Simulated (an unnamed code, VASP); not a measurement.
**Si3N4: VASP beside the unnamed code**

Contents of POSCAR:

```
Si3N4
1.0
   -3.2209928867      3.2209928867      3.2209928867
    3.2209928867     -3.2209928867      3.2209928867
    3.2209928867      3.2209928867     -3.2209928867
Si N
6 8
Direct
    0.3750000000      0.2500000000      0.6250000000
    0.6250000000      0.3750000000      0.2500000000
    0.8750000000      0.1250000000      0.7500000000
    0.2500000000      0.6250000000      0.3750000000
    0.7500000000      0.8750000000      0.1250000000
    0.1250000000      0.7500000000      0.8750000000
    0.5000000000      0.0000000000      0.0623708567
    0.5623708567      0.5000000000      0.0000000000
    0.9376291433      0.9376291433      0.9376291433
    0.0000000000      0.5623708567      0.5000000000
    0.4376291433      0.4376291433      0.4376291433
    0.0000000000      0.0623708567      0.5000000000
    0.5000000000      0.0000000000      0.5623708567
    0.0623708567      0.5000000000      0.0000000000
```

File INCAR.step1:

```
SYSTEM = Si3N4
PREC = Accurate ; ENCUT = 600
ISMEAR = 0 ; SIGMA = 0.02
LREAL = .FALSE. ; LASPH = .TRUE.
NELM = 100 ; GGA = PE
ALGO = Normal ; EDIFF = 1E-4
LWAVE = .TRUE. ; LCHARG = .FALSE.
```

Contents of INCAR.step2:

```
SYSTEM = Si3N4
PREC = Accurate ; ENCUT = 600
EDIFF = 1E-6 ; ISMEAR = 0
SIGMA = 0.02 ; LREAL = .FALSE.
LASPH = .TRUE. ; NELM = 100
ALGO = Normal ; ISIF = 3
LWAVE = .FALSE. ; LCHARG = .FALSE.
METAGGA = R2SCAN ; LMIXTAU = .TRUE.
IBRION = 2 ; NSW = 100
EDIFFG = -0.01 ; ISTART = 1
```

The input KPOINTS:

```
Automatic mesh
0
G
  6 6 6
  0 0 0
```

Input for the unnamed code:

```yaml
crystal:
  lattice:
    - [-3.2209928867, 3.2209928867, 3.2209928867]
    - [3.2209928867, -3.2209928867, 3.2209928867]
    - [3.2209928867, 3.2209928867, -3.2209928867]
  atoms:
    - { symbol: Si, position: [0.375, 0.25, 0.625] }
    - { symbol: Si, position: [0.625, 0.375, 0.25] }
    - { symbol: Si, position: [0.875, 0.125, 0.75] }
    - { symbol: Si, position: [0.25, 0.625, 0.375] }
    - { symbol: Si, position: [0.75, 0.875, 0.125] }
    - { symbol: Si, position: [0.125, 0.75, 0.875] }
    - { symbol: "N", position: [0.5, 0.0, 0.0623708567] }
    - { symbol: "N", position: [0.5623708567, 0.5, 0.0] }
    - { symbol: "N", position: [0.9376291433, 0.9376291433, 0.9376291433] }
    - { symbol: "N", position: [0.0, 0.5623708567, 0.5] }
    - { symbol: "N", position: [0.4376291433, 0.4376291433, 0.4376291433] }
    - { symbol: "N", position: [0.0, 0.0623708567, 0.5] }
    - { symbol: "N", position: [0.5, 0.0, 0.5623708567] }
    - { symbol: "N", position: [0.0623708567, 0.5, 0.0] }
basis:
  ecutwfc: 500
kpoints:
  mp_grid: { grid: [6, 6, 6] }
hamiltonian:
  xc: r2scan
scf:
  occupations: { method: gaussian, width: 0.02 }
output:
  forces: true
  stress: true
  eigenvalues: true
relax:
  adjacent_minimum: "off"
  f_tol: 0.01
  max_steps: 80
  cell: { stress_tol: 0.05 }
```

Alike in both runs: task relaxation of cell and atoms; functional r2SCAN; k mesh 6 × 6 × 6; occupations gaussian, width 0.02 eV; no spin polarisation.

|  | VASP | unnamed code |
| --- | --- | --- |
| version | VASP 6.6.1 | unnamed code |
| potentials or method | VASP PAW PBE potentials, release 64 (Si, N) | scalar-relativistic, plane waves, PAW |
| plane-wave cutoff (eV) | 600 | 500 |
| valence electrons in the cell | 64 | 64 |

The unnamed code gave:

| Property | Result |
| --- | --- |
| gap on the k mesh at the Fermi level, each at its own relaxed structure (eV) | 4.75 |
| relaxed volume (Å³/atom) | 9.55 |
| relaxed length of the cell vector where the two differ most in proportion (Å) | 5.579 |

Question: Estimate VASP's values.

Answer: gap on the k mesh at the Fermi level, each at its own relaxed structure (eV): 4.76; relaxed volume (Å³/atom): 9.55; relaxed length of the cell vector where the two differ most in proportion (Å): 5.579.

VASP's potentials were made for PBE, not for r2SCAN.

Noted on VASP's run: the relaxation stopped at its first step, so nothing moved.

How long it took:

|  | VASP | unnamed code |
| --- | --- | --- |
| wall time | not given | 59 s |
| run on | 1 core | 1 thread |
| processor | Intel Xeon 8259CL | Arm Neoverse V2 |
| launch command | `mpirun -np 1 vasp_std > vasp.out` | `dft run input.yaml --threads 1 --pin off --max-ram 3072MiB --backend cpu --events-out ev --progress --plain --runs-dir out` |

Each time is that of a single run on a host shared with other jobs, which can slow it. The unnamed code's time covers its whole relaxation, of 3 steps. The unnamed code was a development build. These times show the scale of the cost.
